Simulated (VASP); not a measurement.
# Fe (Fd-3m) in VASP: a series of runs

The runs below take Fe through single point, relaxation of cell and atoms, with PBE.

Everything below comes from runs of VASP 6.6.1. Logs are shortened: lines on timing, memory, paths and dates and some standing lists are left out, and cuts for length are marked.

**1. The cell of the first run**

The structure is cubic, space group Fd-3m (No. 227). Conventional cell: a = 4.937 Å, b = 4.937 Å, c = 4.937 Å, α = 90.00°, β = 90.00°, γ = 90.00°. Fe (site symmetry -43m) has 4 Fe at 2.14 Å within 2.8 Å.

This isn't the form of Fe at room conditions, which is bcc.

**2. Single point, PBE, collinear spin, antiferromagnetic start (15.05 Å³/atom)**

Input file INCAR:

```
SYSTEM = Fe
PREC = Accurate
ENCUT = 690
EDIFF = 1E-6
ISMEAR = -1
SIGMA = 0.05
LREAL = .FALSE.
LASPH = .TRUE.
NELM = 200
ALGO = Normal
ISIF = 2
LWAVE = .FALSE.
LCHARG = .TRUE.
ISPIN = 2
MAGMOM = 2.5 -2.5
LORBIT = 11
LMAXMIX = 4
GGA = PE
LELF = .TRUE.
LVHAR = .TRUE.
NBANDS = 27
GGA_COMPAT = .FALSE.
```

Input file KPOINTS:

```
regular mesh
0
G
  13 13 13
  0 0 0
```

Input file POSCAR:

```
Fe
1.0
    0.0000000000      2.4687355045      2.4687355045
    2.4687355045      0.0000000000      2.4687355045
    2.4687355045      2.4687355045      0.0000000000
Fe
2
Direct
    0.1250000000      0.1250000000      0.1250000000
    0.8750000000      0.8750000000      0.8750000000
```

Potentials or basis: VASP PAW PBE potentials, release 64 (Fe_sv).

Command:

```console
> cat potpaw_PBE.64/Fe_sv/POTCAR > POTCAR
> mpirun -np 1 vasp_std > vasp.out
```

OUTCAR:

```text
SYSTEM = Fe
   PREC = Accurate
   ENCUT = 690
   EDIFF = 1E-6
   ISMEAR = -1
   LREAL = .FALSE.
   LASPH = .TRUE.
   NELM = 200
   ISIF = 2
   ISPIN = 2
   LORBIT = 11
   GGA = PE

 ion  position               nearest neighbor table
   1  0.125  0.125  0.125-   2 2.14   2 2.14   2 2.14   2 2.14
   2  0.875  0.875  0.875-   1 2.14   1 2.14   1 2.14   1 2.14

  LATTYP: Found a face centered cubic cell.
 ALAT       =     4.9374710090

  Lattice vectors:

 A1 = (   0.0000000000,   2.4687355045,   2.4687355045)
 A2 = (   2.4687355045,   0.0000000000,   2.4687355045)
 A3 = (   2.4687355045,   2.4687355045,   0.0000000000)

Analysis of symmetry for initial positions (statically):
=====================================================================
 Subroutine PRICEL returns:
 Original cell was already a primitive cell.

 Routine SETGRP: Setting up the symmetry group for a
 face centered cubic supercell.

 Subroutine GETGRP returns: Found 48 space group operations
 (whereof 12 operations were pure point group operations)
 out of a pool of 48 trial point group operations.

The static configuration has the point symmetry D_3d.
 The point group associated with its full space group is O_h .

Analysis of symmetry for dynamics (positions and initial velocities):
=====================================================================
 Subroutine PRICEL returns:
 Original cell was already a primitive cell.

 Routine SETGRP: Setting up the symmetry group for a
 face centered cubic supercell.

 Subroutine GETGRP returns: Found 48 space group operations
 (whereof 12 operations were pure point group operations)
 out of a pool of 48 trial point group operations.

The dynamic configuration has the point symmetry D_3d.
 The point group associated with its full space group is O_h .

Analysis of structural, dynamic, and magnetic symmetry:
=====================================================================
 Subroutine PRICEL returns:
 Original cell was already a primitive cell.

 Routine SETGRP: Setting up the symmetry group for a
 face centered cubic supercell.

 Subroutine GETGRP returns: Found 48 space group operations
 (whereof 12 operations were pure point group operations)
 out of a pool of 48 trial point group operations.

The overall configuration has the point symmetry D_3d.
 The point group associated with its full space group is O_h .

 Subroutine INISYM returns: Found 48 space group operations
 (whereof 12 operations are pure point group operations),
 and found     1 'primitive' translations

----------------------------------------------------------------------------------------

                                     Primitive cell

  volume of cell :      30.0922
[... 115 lines left out ...]
   LHFCALC =     F    Hartree Fock is set to
   AEXX    =    0.0000 exact exchange contribution
   IVDW    =     0    specifies the selected vdW correction
   LEPSILON=     F    determine dielectric tensor
   LRPA    =     F    only Hartree local field effects (RPA)
 spin polarized calculation
  energy-cutoff  :      690.00
  volume of cell :       30.09
 maximum number of plane-waves:      1266
 NGX is ok and might be reduce to    30

 number of electron      32.0000030 magnetization      -0.0000000

 number of electron      32.0000030 magnetization       0.0000000

 Free energy of the ion-electron system (eV)
  ---------------------------------------------------
  ext. energy  EPLUGINS =         0.00000000
  ---------------------------------------------------
  free energy    TOTEN  =       -14.13600656 eV

  energy without entropy =      -14.11432406  energy(sigma->0) =      -14.12516531

 E-fermi :   8.0195     XC(G=0): -11.7584

 val. band max:        8.0123493955   @ k =   0.3846   0.0000   0.0000
 cond. band min:       8.0393582405   @ k =   0.2308   0.2308   0.0000
 fundamental gap:      0.0270088450
 Fermi energy:         8.0194662218

 spin component 1

 k-point     1 :       0.0000    0.0000    0.0000
  band No.  band energies     occupation
      1     -79.0298      1.00000
      2     -78.6863      1.00000
      3     -45.2161      1.00000
      4     -45.2161      1.00000
      5     -45.2161      1.00000
      6     -44.6837      1.00000
[... 709 lines left out ...]
     26      25.8612      0.00000
     27      27.3484      0.00000

 [... further k-points ...]

 spin component 2

 k-point     1 :       0.0000    0.0000    0.0000
  band No.  band energies     occupation
      1     -79.0298      1.00000
      2     -78.6863      1.00000
      3     -45.2161      1.00000
      4     -45.2161      1.00000
      5     -45.2161      1.00000
      6     -44.6837      1.00000
[... 709 lines left out ...]
     26      25.8612      0.00000
     27      27.3484      0.00000

 [... further k-points ...]

------------------------ aborting loop because EDIFF is reached ----------------------------------------

  FORCE on cell =-STRESS in cart. coord.  units (eV):
  Direction    XX          YY          ZZ          XY          YZ          ZX
  --------------------------------------------------------------------------------------
  -------------------------------------------------------------------------------------
  Total       -1.2320800     -1.2320800     -1.2320800      0.0000000      0.0000000      0.0000000
  in kB      -65.5987856    -65.5987856    -65.5987856      0.0000000      0.0000000      0.0000000
  external PRESSURE =     -65.5987856 kB  Pullay stress =       0.0000000 kB

 VOLUME and BASIS-vectors are now :
 -----------------------------------------------------------------------------
  energy-cutoff  :      690.00
  volume of cell :       30.09
      direct lattice vectors                 reciprocal lattice vectors
     0.000000000  2.468735505  2.468735505    -0.202532835  0.202532835  0.202532835
     2.468735505  0.000000000  2.468735505     0.202532835 -0.202532835  0.202532835
     2.468735505  2.468735505  0.000000000     0.202532835  0.202532835 -0.202532835

 POSITION                                       TOTAL-FORCE (eV/Angst)
 -----------------------------------------------------------------------------------
      0.61718      0.61718      0.61718         0.000000      0.000000      0.000000
      4.32029      4.32029      4.32029        -0.000000     -0.000000     -0.000000
 -----------------------------------------------------------------------------------
    total drift:                               -0.000000      0.000000      0.000000

  FREE ENERGIE OF THE ION-ELECTRON SYSTEM (eV)
  ---------------------------------------------------
  free  energy   TOTEN  =       -14.1360065597 eV

  energy  without entropy=      -14.1143240550  energy(sigma->0) =      -14.12516531

 total charge

# of ion       s       p       d       tot
------------------------------------------
    1        2.232   6.012   5.643  13.886
    2        2.232   6.012   5.643  13.886
--------------------------------------------------
tot          4.463  12.024  11.285  27.773

 magnetization (x)

# of ion       s       p       d       tot
------------------------------------------
    1        0.000   0.000   0.000   0.000
    2       -0.000  -0.000  -0.000  -0.000
--------------------------------------------------
tot          0.000   0.000   0.000   0.000
```

OSZICAR:

```text
N       E                     dE             d eps       ncg     rms          rms(c)
DAV:   1     0.761292514449E+03    0.76129E+03   -0.22212E+04  9083   0.219E+03
DAV:   2     0.404393713405E+02   -0.72085E+03   -0.69053E+03  9084   0.713E+02
DAV:   3    -0.130229497535E+02   -0.53462E+02   -0.52076E+02  9842   0.246E+02
DAV:   4    -0.149480705212E+02   -0.19251E+01   -0.19237E+01 10835   0.594E+01
DAV:   5    -0.150410333279E+02   -0.92963E-01   -0.92958E-01 10689   0.124E+01    0.164E+01
DAV:   6    -0.143549489146E+02    0.68608E+00   -0.89511E+00 10204   0.583E+01    0.108E+01
DAV:   7    -0.140064208537E+02    0.34853E+00   -0.18595E+00 10145   0.276E+01    0.348E+00
DAV:   8    -0.140719446339E+02   -0.65524E-01   -0.66305E-02 12904   0.429E+00    0.220E+00
DAV:   9    -0.141176551870E+02   -0.45711E-01   -0.57319E-02 16979   0.537E+00    0.118E+00
DAV:  10    -0.141340152382E+02   -0.16360E-01   -0.38230E-02 17941   0.494E+00    0.290E-01
DAV:  11    -0.141354293717E+02   -0.14141E-02   -0.84084E-03 12192   0.107E+00    0.178E-01
DAV:  12    -0.141358612433E+02   -0.43187E-03   -0.10349E-03 18081   0.102E+00    0.929E-02
DAV:  13    -0.141359787895E+02   -0.11755E-03   -0.30682E-04 12686   0.270E-01    0.396E-02
DAV:  14    -0.141360007661E+02   -0.21977E-04   -0.53359E-05 13705   0.229E-01    0.139E-02
DAV:  15    -0.141360047933E+02   -0.40272E-05   -0.24032E-05 10716   0.532E-02    0.944E-03
DAV:  16    -0.141360062520E+02   -0.14588E-05   -0.10542E-06  5640   0.372E-02    0.381E-03
DAV:  17    -0.141360065597E+02   -0.30771E-06   -0.78321E-07  5410   0.152E-02
   1 F= -.14136007E+02 E0= -.14125165E+02  d E =-.216825E-01  mag=    -0.0000
```

Run time: 4.3 min. Hardware: 1 thread of Intel Xeon Platinum 8259CL at 2.50GHz (Skylake/Cascade Lake), shared host; peak memory 0.28 GiB.

What came out:

- Free energy: -14.1360 eV
- Pressure: -6.6 GPa
- Band gap on the k mesh: zero (filled and empty bands overlap)
- Net moment: 0.00 μB per cell
- Valence electrons inside the program's atomic spheres: Fe 13.89

Caveat: the cell stands under tension; the moments typed at the start vanished in this run.

**3. Single point, PBE, collinear spin, antiferromagnetic start (13.31 Å³/atom)**

This run uses another cell than the first one, of 13.31 Å³/atom.

INCAR, as its differences from that of step 2:

```diff
@@ -12,3 +12,3 @@
 LWAVE = .FALSE.
-LCHARG = .TRUE.
+LCHARG = .FALSE.
 ISPIN = 2
@@ -18,4 +18,2 @@
 GGA = PE
-LELF = .TRUE.
-LVHAR = .TRUE.
 NBANDS = 27
```

Input file KPOINTS:

```
Automatic mesh
0
G
  13 13 13
  0 0 0
```

Input file POSCAR:

```
Fe
1.0
    0.0000000000      2.3698783799      2.3698783799
    2.3698783799      0.0000000000      2.3698783799
    2.3698783799      2.3698783799      0.0000000000
Fe
2
Direct
    0.1250000000      0.1250000000      0.1250000000
    0.8750000000      0.8750000000      0.8750000000
```

Potentials or basis: VASP PAW PBE potentials, release 64 (Fe_sv).

Command:

```console
> cat potpaw_PBE.64/Fe_sv/POTCAR > POTCAR
> mpirun -np 1 vasp_std > vasp.out
```

Run time: 3.1 min. Hardware: 1 thread of Intel Xeon Platinum 8488C (Sapphire Rapids), shared host; peak memory 0.26 GiB.

The run converged. Its results:

```
Free energy                                           : -14.0585 eV
Pressure                                              : 14.5 GPa
Band gap on the k mesh                                : zero (filled and empty bands overlap)
Net moment                                            : 0.00 μB per cell
Valence electrons inside the program's atomic spheres : Fe 13.98
```

Levels at points of the mesh, in eV from the Fermi level:
Spin up:
```csv
k point,band 13,band 14,band 15,band 16,band 17,band 18,band 19,band 20
"(0.00, 0.00, 0.00)",-2.68,-2.68,-0.43,-0.43,-0.43,1.42,1.42,15.07
```
Spin down:
```csv
k point,band 12,band 13,band 14,band 15,band 16,band 17,band 18,band 19,band 20,band 21
"(0.00, 0.00, 0.00)",-2.68,-2.68,-2.68,-0.43,-0.43,-0.43,1.42,1.42,15.07,15.07
```

Caveat: the cell stands under pressure; the moments typed at the start vanished in this run.

**4. Relaxation of cell and atoms, PBE**

This run uses another cell than the first one, of 15.90 Å³/atom.

Input file INCAR:

```
  ALGO = Normal
  EDIFF = 1E-7
  EDIFFG = -0.01
  ENCUT = 690
  GGA = PE
  GGA_COMPAT = False
  IBRION = 2
  ISIF = 3
  ISMEAR = -1
  LASPH = True
  LCHARG = False
  LREAL = False
  LWAVE = False
  NELM = 120
  NELMIN = 4
  NSW = 80
  PREC = Accurate
  SIGMA = 0.1
```

Input file KPOINTS:

```
k-points
0
Gamma
  11 11 11
```

Input file POSCAR:

```
Fe
1.0
    0.0000000000      2.5145090540      2.5145090540
    2.5145090540      0.0000000000      2.5145090540
    2.5145090540      2.5145090540      0.0000000000
Fe
2
Direct
    0.1250000000      0.1250000000      0.1250000000
    0.8750000000      0.8750000000      0.8750000000
```

Command:

```console
> cat potpaw_PBE.64/Fe_sv/POTCAR > POTCAR
> mpirun -np 1 vasp_std > vasp.out
```

It took 2.8 min on 1 thread of AMD EPYC 7R13 (Zen 3), shared host; peak memory 0.17 GiB.

It converged, with:

* Free energy: -14.1972 eV
* Relaxed volume: 14.45 Å³/atom
* Relaxed cell: a = 3.444 Å, b = 3.444 Å, c = 3.444 Å, α = 60.00°, β = 60.00°, γ = 60.00°
* Space group after relaxing (to 0.1 Å): Fd-3m (No. 227)
* Energy gained by relaxing: 61.4 meV/atom
* Ionic steps: 6
* Pressure after relaxing: 0.0 GPa
* Band gap on the k mesh: zero (bands 16 and 17 overlap by 0.66 eV)

Step by step:
| step | energy change (eV) | largest force (eV/Å) | pressure (GPa) | volume (Å³) |
| --- | --- | --- | --- | --- |
| 1 | 0.0000 | 0.0000 | -12.45 | 31.80 |
| 2 | -0.0033 | 0.0000 | 16.89 | 26.44 |
| 3 | -0.1228 | 0.0000 | -0.20 | 28.93 |
| 4 | -0.1228 | 0.0000 | 0.12 | 28.87 |
| 5 | -0.1228 | 0.0000 | -0.14 | 28.91 |
| 6 | -0.1228 | 0.0000 | 0.02 | 28.89 |

Final structure:
```
Fe
1.0
     0.00000    2.43543    2.43543
     2.43543    0.00000    2.43543
     2.43543    2.43543    0.00000
Fe
2
Direct
  0.12500 0.12500 0.12500
  0.87500 0.87500 0.87500
```

Levels at points of the mesh, in eV from the Fermi level:
```tsv
k point	band 14	band 15	band 16	band 17	band 18	band 19
(0.00, 0.00, 0.00)	-2.46	-0.40	-0.40	-0.40	1.25	1.25
```

Caveat: the run has no spin polarisation.

**5. Single point, PBE, collinear spin, ferromagnetic start**

This run uses another cell than the first one, of 14.47 Å³/atom.

Input file INCAR:

```
SYSTEM = Fe
ALGO = Normal
EDIFF = 1E-6
ENCUT = 600
GGA = PE
GGA_COMPAT = .FALSE.
ISIF = 2
ISMEAR = -1
ISPIN = 2
LASPH = .TRUE.
LCHARG = .FALSE.
LMAXMIX = 4
LORBIT = 11
LREAL = .FALSE.
LWAVE = .FALSE.
MAGMOM = 2.5 2.5
NBANDS = 19
NELM = 200
PREC = Accurate
SIGMA = 0.1
```

Input file KPOINTS:

```
k-points
0
G
  6 6 6
  0 0 0
```

Input file POSCAR:

```
Fe
1.0
    0.0000000000      2.4366705663      2.4366705663
    2.4366705663      0.0000000000      2.4366705663
    2.4366705663      2.4366705663      0.0000000000
Fe
2
Direct
    0.1250000000      0.1250000000      0.1250000000
    0.8750000000      0.8750000000      0.8750000000
```

Potentials or basis: VASP PAW PBE potentials, release 64 (Fe).

Command:

```console
> cat potpaw_PBE.64/Fe/POTCAR > POTCAR
> mpirun -np 1 vasp_std > vasp.out
```

Wall time 33 s (1 thread of Intel Xeon (Emerald Rapids), shared host); peak memory 0.17 GiB.

Results (log left out):

```yaml
Free_energy: -14.0315 eV
Pressure: -1.2 GPa
Band_gap_on_the_k_mesh: zero (filled and empty bands overlap)
Net_moment: 0.00 μB per cell
Valence_electrons_inside_the_program's_atomic_spheres: Fe 7.48
```

Levels at points of the mesh, in eV from the Fermi level:
Spin up:
| k point | band 5 | band 6 | band 7 | band 8 | band 9 | band 10 | band 11 | band 12 |
| --- | --- | --- | --- | --- | --- | --- | --- | --- |
| (0.00, 0.00, 0.00) | -2.45 | -2.45 | -0.41 | -0.41 | -0.41 | 1.22 | 1.22 | 14.27 |
| (0.50, 0.00, 0.00) | -2.47 | -2.47 | -1.09 | 0.16 | 0.16 | 0.97 | 0.97 | 2.47 |
| (0.50, 0.50, 0.00) | -1.39 | -1.39 | -0.74 | -0.74 | 1.17 | 1.17 | 2.72 | 2.72 |
Spin down:
```csv
k point,band 5,band 6,band 7,band 8,band 9,band 10,band 11,band 12
"(0.00, 0.00, 0.00)",-2.45,-2.45,-0.40,-0.40,-0.40,1.22,1.22,14.27
"(0.50, 0.00, 0.00)",-2.47,-2.47,-1.09,0.16,0.16,0.97,0.97,2.47
"(0.50, 0.50, 0.00)",-1.39,-1.39,-0.74,-0.74,1.17,1.17,2.72,2.72
```

Caveat: the k points lie up to 0.37 Å⁻¹ apart, too coarse for converged energies and pressures of a metal; the moments typed at the start vanished in this run.

[end of part 1 of 2]

The gap in the log of VASP goes by the Fermi energy; the results here count the filled bands.